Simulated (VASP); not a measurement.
SrO, 4 atoms in the cell. Symmetry: P6_3/mmc, No. 194, hexagonal system. The conventional cell has a = 4.270 Å, b = 4.270 Å, c = 5.144 Å, α = 90.00°, β = 90.00°, γ = 120.00°. Sr (site symmetry -6m2) has 5 O at 2.47 to 2.57 Å within 3.3 Å. O (site symmetry -6m2) has 5 Sr at 2.47 to 2.57 Å within 3.3 Å. 

* Program: VASP 6.6.1
* Task: single point
* Functional: LDA
* Potentials or basis: VASP PAW LDA potentials, release 64 (Sr_sv, O)
* Cutoff: 520 eV
* k mesh: 12 × 12 × 6
* Occupations: gaussian, width 0.01 eV
* Spin: no spin polarisation
* Dipole correction: no
* Further INCAR settings: ALGO = Normal; EDIFF = 1e-06; NBANDS = 24

Potentials or basis: VASP PAW LDA potentials, release 64 (Sr_sv, O).

Launch:

```bash
$ cat potpaw_LDA.64/Sr_sv/POTCAR potpaw_LDA.64/O/POTCAR > POTCAR
$ mpirun -np 1 vasp_std > vasp.out
```

Hardware: 1 thread of Intel(R) Xeon(R) 6975P-C (Granite Rapids), with other jobs on the host.

**Question.** How long does it take, and how much memory?

**Answer.** Wall time 54 s on 1 thread of Intel(R) Xeon(R) 6975P-C (Granite Rapids), with other jobs on the host, peak memory 0.24 GiB. Counts: scf iterations 14, k points 76.
